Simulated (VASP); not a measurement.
# CmSb (Fm-3m) in VASP: further runs

CmSb is run at these levels: PBEsol; tasks: single point.

Program: VASP 6.6.1. These are calculated values, not measurements. Logs are shortened: lines on timing, memory, paths and dates and some standing lists are left out, and cuts for length are marked.

### Step 1. The cell of the first run

The structure is cubic, space group Fm-3m (No. 225). The conventional cell has a = 6.559 Å, b = 6.559 Å, c = 6.559 Å, α = 90.00°, β = 90.00°, γ = 90.00°. Cm (site symmetry m-3m) has 6 Sb at 3.28 Å within 4.3 Å. Within 4.3 Å of Sb (site symmetry m-3m) lie 6 Cm at 3.28 Å.

### Step 2. Single point, PBEsol, collinear spin

INCAR

```
SYSTEM = CmSb
PREC = Accurate
ENCUT = 520
EDIFF = 1E-6
ISMEAR = 0
SIGMA = 0.05
LREAL = .False.
LASPH = .True.
NELM = 150
ALGO = Normal
ISIF = 2
LWAVE = .False.
LCHARG = .True.
ISPIN = 2
MAGMOM = 7 0
LORBIT = 11
LMAXMIX = 6
GGA = PS
LELF = .True.
LVHAR = .True.
NBANDS = 22
```

KPOINTS

```
Automatic mesh
0
Gamma
  10 10 10
  0 0 0
```

POSCAR

```
CmSb
1.0
    0.0000000000      3.2792703256      3.2792703256
    3.2792703256      0.0000000000      3.2792703256
    3.2792703256      3.2792703256      0.0000000000
Cm Sb
1 1
Direct
    0.5000000000      0.5000000000      0.5000000000
    0.0000000000      0.0000000000      0.0000000000
```

Potentials or basis: VASP PAW PBE potentials, release 64 (Cm, Sb).

Command:

```bash
cat potpaw_PBE.64/Cm/POTCAR potpaw_PBE.64/Sb/POTCAR > POTCAR
mpirun -np 1 vasp_std > vasp.out
```

OUTCAR:

```text
SYSTEM = CmSb
   PREC = Accurate
   ENCUT = 520
   EDIFF = 1E-6
   ISMEAR = 0
   LREAL = .False.
   LASPH = .True.
   NELM = 150
   ISIF = 2
   ISPIN = 2
   LORBIT = 11
   GGA = PS

 ion  position               nearest neighbor table
   1  0.500  0.500  0.500-   2 3.28   2 3.28   2 3.28   2 3.28   2 3.28   2 3.28
   2  0.000  0.000  0.000-   1 3.28   1 3.28   1 3.28   1 3.28   1 3.28   1 3.28

  LATTYP: Found a face centered cubic cell.
 ALAT       =     6.5585406512

  Lattice vectors:

 A1 = (   0.0000000000,   3.2792703256,   3.2792703256)
 A2 = (   3.2792703256,   0.0000000000,   3.2792703256)
 A3 = (   3.2792703256,   3.2792703256,   0.0000000000)

Analysis of symmetry for initial positions (statically):
=====================================================================
 Subroutine PRICEL returns:
 Original cell was already a primitive cell.

 Routine SETGRP: Setting up the symmetry group for a
 face centered cubic supercell.

 Subroutine GETGRP returns: Found 48 space group operations
 (whereof 48 operations were pure point group operations)
 out of a pool of 48 trial point group operations.

The static configuration has the point symmetry O_h .

Analysis of symmetry for dynamics (positions and initial velocities):
=====================================================================
 Subroutine PRICEL returns:
 Original cell was already a primitive cell.

 Routine SETGRP: Setting up the symmetry group for a
 face centered cubic supercell.

 Subroutine GETGRP returns: Found 48 space group operations
 (whereof 48 operations were pure point group operations)
 out of a pool of 48 trial point group operations.

The dynamic configuration has the point symmetry O_h .

Analysis of structural, dynamic, and magnetic symmetry:
=====================================================================
 Subroutine PRICEL returns:
 Original cell was already a primitive cell.

 Routine SETGRP: Setting up the symmetry group for a
 face centered cubic supercell.

 Subroutine GETGRP returns: Found 48 space group operations
 (whereof 48 operations were pure point group operations)
 out of a pool of 48 trial point group operations.

The overall configuration has the point symmetry O_h .

 Subroutine INISYM returns: Found 48 space group operations
 (whereof 48 operations are pure point group operations),
 and found     1 'primitive' translations

----------------------------------------------------------------------------------------

                                     Primitive cell

  volume of cell :      70.5280

  direct lattice vectors                    reciprocal lattice vectors
     0.000000000  3.279270326  3.279270326    -0.152472944  0.152472944  0.152472944
     3.279270326  0.000000000  3.279270326     0.152472944 -0.152472944  0.152472944
     3.279270326  3.279270326  0.000000000     0.152472944  0.152472944 -0.152472944

  length of vectors
     4.637588569  4.637588569  4.637588569     0.264090885  0.264090885  0.264090885

  position of ions in fractional coordinates (direct lattice)
     0.500000000  0.500000000  0.500000000
     0.000000000  0.000000000  0.000000000

  ion indices of the primitive-cell ions
   primitive index   ion index
                 1           1
                 2           2

----------------------------------------------------------------------------------------

 KPOINTS: Automatic mesh

Automatic generation of k-mesh.
 Grid dimensions read from file:
 generate k-points for:   10   10   10

 Generating k-lattice:

  Cartesian coordinates                     Fractional coordinates (reciprocal lattice)
    -0.015247294  0.015247294  0.015247294     0.100000000  0.000000000  0.000000000
     0.015247294 -0.015247294  0.015247294     0.000000000  0.100000000  0.000000000
     0.015247294  0.015247294 -0.015247294     0.000000000  0.000000000  0.100000000

  Length of vectors
     0.026409089  0.026409089  0.026409089

  Shift w.r.t. Gamma in fractional coordinates (k-lattice)
     0.000000000  0.000000000  0.000000000

 Subroutine IBZKPT returns following result:
 ===========================================

 Found     47 irreducible k-points:

 Following reciprocal coordinates:
            Coordinates               Weight
  0.000000  0.000000  0.000000      1.000000
  0.100000  0.000000  0.000000      8.000000
  0.200000  0.000000  0.000000      8.000000
  0.300000  0.000000  0.000000      8.000000
  0.400000  0.000000  0.000000      8.000000
  0.500000  0.000000  0.000000      4.000000
[... 16 lines left out ...]
  0.300000  0.300000  0.000000      6.000000
  0.400000  0.300000  0.000000     24.000000
 [... further k-points ...]
   k-points           NKPTS =     47   k-points in BZ     NKDIM =     47   number of bands    NBANDS=     22
   number of dos      NEDOS =    301   number of ions     NIONS =      2
   total plane-waves  NPLWV =  46656
   dimension x,y,z NGX =    36 NGY =   36 NGZ =   36
   dimension x,y,z NGXF=    72 NGYF=   72 NGZF=   72
   ions per type =               1   1
   NGX,Y,Z   is equivalent  to a cutoff of  12.91, 12.91, 12.91 a.u.
   NGXF,Y,Z  is equivalent  to a cutoff of  25.81, 25.81, 25.81 a.u.
 SYSTEM =  CmSb
   PREC   = accura    normal or accurate (medium, high low for compatibility)
   ISTART =      0    job   : 0-new  1-cont  2-samecut
   ICHARG =      2    charge: 1-file 2-atom 10-const
   ISPIN  =      2    spin polarized calculation?
   LNONCOLLINEAR =      F non collinear calculations
   LSORBIT =      F    spin-orbit coupling
   LASPH  =      T    aspherical Exc in radial PAW
   ENCUT  =  520.0 eV  38.22 Ry    6.18 a.u.   8.62  8.62  8.62*2*pi/ulx,y,z
   NELM   =    150;   NELMIN=  2; NELMDL= -5     # of ELM steps
   EDIFF  = 0.1E-05   stopping-criterion for ELM
   LREAL  =      F    real-space projection
   EDIFFG = 0.1E-04   stopping-criterion for IOM
   NSW    =      0    number of steps for IOM
   IBRION =     -1    ionic relax: 0-MD 1-quasi-New 2-CG
   NFREE  =      0    steps in history (QN), initial steepest desc. (CG)
   ISIF   =      2    stress and relaxation
   ISYM   =      2    0-nonsym 1-usesym 2-fastsym
   POTIM  = 0.5000    time-step for ionic-motion
   TEBEG  =    0.0;   TEEND  =   0.0 temperature during run
   PSTRESS=    0.0 pullay stress
   NELECT =      23.0000    total number of electrons
   NUPDOWN=      -1.0000    fix difference up-down
   EMIN   =  10.00;   EMAX   =-10.00  energy-range for DOS
   EFERMI =   0.00;   METHOD = LEGACY
   ISMEAR =     0;   SIGMA  =   0.05  broadening in eV -4-tet -1-fermi 0-gaus
   EFERMI_NEDOS =   21; number of points for ismear=-14 and -15
   IALGO  =     38    algorithm
   IMIX   =      4    mixing-type and parameters
     AMIX     =   0.40;   BMIX     =  1.00
     AMIX_MAG =   1.60;   BMIX_MAG =  1.00
  volume/ion in A,a.u.               =      35.26       237.97
  Fermi-wavevector in a.u.,A,eV,Ry     =   1.126843  2.129425 17.276351  1.269776
  Thomas-Fermi vector in A             =   2.263527
   LORBIT       =     11    0 simple, 1 ext, 2 COOP (PROOUT), +10 PAW based schemes
   GGA     = PS    functional components
   LHFCALC =     F    Hartree Fock is set to
   AEXX    =    0.0000 exact exchange contribution
   IVDW    =     0    specifies the selected vdW correction
   LEPSILON=     F    determine dielectric tensor
   LRPA    =     F    only Hartree local field effects (RPA)
 spin polarized calculation
 Gauss-broadening in eV      SIGMA  =   0.05
  energy-cutoff  :      520.00
  volume of cell :       70.53
 maximum number of plane-waves:      1917
   NGX = 17   NGY = 17   NGZ = 17

 number of electron      23.0000000 magnetization       6.9991688

 Free energy of the ion-electron system (eV)
  ---------------------------------------------------
  ext. energy  EPLUGINS =         0.00000000
  ---------------------------------------------------
  free energy    TOTEN  =       -24.26073183 eV

  energy without entropy =      -24.26040932  energy(sigma->0) =      -24.26057058

 E-fermi :   6.4493     XC(G=0):  -9.6559

 val. band max:        6.4345503326   @ k =   0.5000   0.4000   0.0000
 cond. band min:       6.5359436468   @ k =   0.1000   0.0000   0.0000
 fundamental gap:      0.1013933142
 Fermi energy:         6.4492828001

 spin component 1

 k-point     1 :       0.0000    0.0000    0.0000
  band No.  band energies     occupation
      1     -46.0341      1.00000
      2     -15.7689      1.00000
      3     -15.7689      1.00000
      4     -15.7689      1.00000
      5      -3.0847      1.00000
      6       3.1773      1.00000
[... 14 lines left out ...]
     21       8.3235      0.00000
     22      12.8987      0.00000
[... 552 lines left out ...]
  band No.  band energies     occupation
      1     -46.0331      1.00000
      2     -15.8315      1.00000
      3     -15.7948      1.00000
      4     -15.7924      1.00000
      5      -2.1750      1.00000
      6       3.1764      1.00000
[... 14 lines left out ...]
     21      10.9485      0.00000
     22      14.5025      0.00000

 [... further k-points ...]

 spin component 2

 k-point     1 :       0.0000    0.0000    0.0000
  band No.  band energies     occupation
      1     -42.3634      1.00000
      2     -13.0836      1.00000
      3     -13.0836      1.00000
      4     -13.0836      1.00000
      5      -3.0241      1.00000
      6       5.9582      1.00000
[... 14 lines left out ...]
     21       8.8855      0.00000
     22      13.3659      0.00000
[... 552 lines left out ...]
  band No.  band energies     occupation
      1     -42.3620      1.00000
      2     -13.1770      1.00000
      3     -13.1209      1.00000
      4     -13.1173      1.00000
      5      -2.1522      1.00000
      6       3.8252      1.00000
[... 14 lines left out ...]
     21      11.9476      0.00000
     22      15.0463      0.00000

 [... further k-points ...]
[... 5 lines left out ...]
  --------------------------------------------------------------------------------------
  -------------------------------------------------------------------------------------
  Total       -3.3632836     -3.3632836     -3.3632836     -0.0000000      0.0000000      0.0000000
  in kB      -76.4033529    -76.4033529    -76.4033529     -0.0000000      0.0000000      0.0000000
  external PRESSURE =     -76.4033529 kB  Pullay stress =       0.0000000 kB

 VOLUME and BASIS-vectors are now :
 -----------------------------------------------------------------------------
  energy-cutoff  :      520.00
  volume of cell :       70.53
      direct lattice vectors                 reciprocal lattice vectors
     0.000000000  3.279270326  3.279270326    -0.152472944  0.152472944  0.152472944
     3.279270326  0.000000000  3.279270326     0.152472944 -0.152472944  0.152472944
     3.279270326  3.279270326  0.000000000     0.152472944  0.152472944 -0.152472944

 POSITION                                       TOTAL-FORCE (eV/Angst)
 -----------------------------------------------------------------------------------
      3.27927      3.27927      3.27927         0.000000      0.000000      0.000000
      0.00000      0.00000      0.00000        -0.000000     -0.000000     -0.000000
 -----------------------------------------------------------------------------------
    total drift:                                0.000000      0.000000      0.000000

  FREE ENERGIE OF THE ION-ELECTRON SYSTEM (eV)
  ---------------------------------------------------
  free  energy   TOTEN  =       -24.2607318329 eV

  energy  without entropy=      -24.2604093175  energy(sigma->0) =      -24.26057058

 total charge

# of ion       s       p       d       f       tot
--------------------------------------------------
    1        2.153   6.199   0.586   7.014  15.952
    2        1.122   1.363   0.010   0.000   2.495
--------------------------------------------------
tot          3.275   7.562   0.596   7.014  18.448

 magnetization (x)

# of ion       s       p       d       f       tot
--------------------------------------------------
    1        0.023  -0.116   0.142   6.704   6.753
    2       -0.008  -0.067   0.004   0.000  -0.070
--------------------------------------------------
tot          0.015  -0.182   0.146   6.704   6.683
```

It took 6.1 min on 1 thread of Intel Xeon Platinum 8275CL at 3.00GHz (Skylake/Cascade Lake), shared host; peak memory 0.34 GiB.

Results:

```
Free energy                                           : -24.2607 eV
Pressure                                              : -7.6 GPa
Band gap on the k mesh                                : zero (filled and empty bands overlap)
Net moment                                            : 7.00 μB per cell
Site moments                                          : Cm +6.75; Sb -0.07 μB
Valence electrons inside the program's atomic spheres : Cm 15.95; Sb 2.50
```

Levels at points of the mesh, in eV from the Fermi level:
Spin up:
```tsv
k point	band 11	band 12	band 13	band 14	band 15	band 16	band 17	band 18	band 19	band 20
(0.00, 0.00, 0.00)	-3.04	-3.04	0.84	0.84	0.84	0.85	0.85	0.85	1.48	1.48
(0.50, 0.00, 0.00)	-3.07	-3.04	-3.02	-1.85	-1.85	2.56	2.68	2.68	3.24	6.02
(0.50, 0.50, 0.00)	-3.09	-3.06	-2.36	-0.58	-0.37	-0.37	1.16	2.35	3.39	3.39
```
Spin down:
```tsv
k point	band 5	band 6	band 7	band 8	band 9	band 10	band 11	band 12
(0.00, 0.00, 0.00)	-9.47	-0.49	-0.49	-0.49	0.54	0.80	0.80	0.80
(0.50, 0.00, 0.00)	-8.17	-3.90	-1.54	-1.54	0.51	0.60	0.60	0.72
(0.50, 0.50, 0.00)	-8.58	-2.12	-0.89	-0.89	0.10	0.64	0.66	0.69
```

Caveat: the magnetic or orbital state may not be the lowest; the cell stands under tension; the PAW data sets were made with another functional, which shifts forces and pressure a little; spin-orbit coupling is left out, which moves the levels of the heavy elements.

### Step 3. Single point, PBEsol, collinear spin (31.88 Å³/atom)

This run uses another cell than the first one, of 31.88 Å³/atom.

INCAR

```
PREC = Accurate
ENCUT = 520
EDIFF = 1E-7
ISMEAR = 0
SIGMA = 0.05
LREAL = False
LASPH = True
NELM = 150
ALGO = Normal
ISIF = 2
LWAVE = False
LCHARG = False
ISPIN = 2
MAGMOM = 7.49 0
LORBIT = 11
LMAXMIX = 6
GGA = PS
NBANDS = 22
```

KPOINTS

```
regular mesh
0
Gamma
  10 10 10
```

POSCAR

```
CmSb
1.0
    0.0000000000      3.1709743809      3.1709743809
    3.1709743809      0.0000000000      3.1709743809
    3.1709743809      3.1709743809      0.0000000000
Cm Sb
1 1
Direct
    0.5000000000      0.5000000000      0.5000000000
    0.0000000000      0.0000000000      0.0000000000
```

Potentials or basis: VASP PAW PBE potentials, release 64 (Cm, Sb).

Command:

```bash
cat potpaw_PBE.64/Cm/POTCAR potpaw_PBE.64/Sb/POTCAR > POTCAR
mpirun -np 1 vasp_std > vasp.out
```

Wall time 8 min (1 thread of Intel Xeon Platinum 8275CL at 3.00GHz (Skylake/Cascade Lake), shared host); peak memory 0.34 GiB.

It converged, with:

```
Free energy                                           : -24.5059 eV
Pressure                                              : -3.9 GPa
Band gap on the k mesh                                : zero (filled and empty bands overlap)
Net moment                                            : 6.99 μB per cell
Site moments                                          : Cm +6.74; Sb -0.07 μB
Valence electrons inside the program's atomic spheres : Cm 16.04; Sb 2.54
```

Levels at points of the mesh, in eV from the Fermi level:
Spin up:
```tsv
k point	band 12	band 13	band 14	band 15	band 16	band 17	band 18	band 19
(0.00, 0.00, 0.00)	-2.80	0.81	0.81	0.81	1.15	1.15	1.15	1.59
(0.50, 0.00, 0.00)	-2.80	-2.78	-2.02	-2.02	2.86	2.93	2.93	3.55
(0.50, 0.50, 0.00)	-2.82	-2.43	-0.79	-0.19	-0.19	1.61	2.59	3.77
```
Spin down:
```tsv
k point	band 4	band 5	band 6	band 7	band 8	band 9	band 10	band 11	band 12	band 13
(0.00, 0.00, 0.00)	-19.31	-9.81	-0.47	-0.47	-0.47	0.69	1.03	1.03	1.03	1.68
(0.50, 0.00, 0.00)	-19.32	-8.16	-4.19	-1.69	-1.69	0.64	0.77	0.77	0.93	0.93
(0.50, 0.50, 0.00)	-19.38	-8.77	-2.14	-0.85	-0.85	-0.11	0.82	0.84	0.89	0.89
```

Caveat: the magnetic or orbital state may not be the lowest; the cell stands under tension; the PAW data sets were made with another functional, which shifts forces and pressure a little; spin-orbit coupling is left out, which moves the levels of the heavy elements.

(Part 1 of 2 ends here.)

The gap in the log of VASP goes by the Fermi energy; the results here count the filled bands.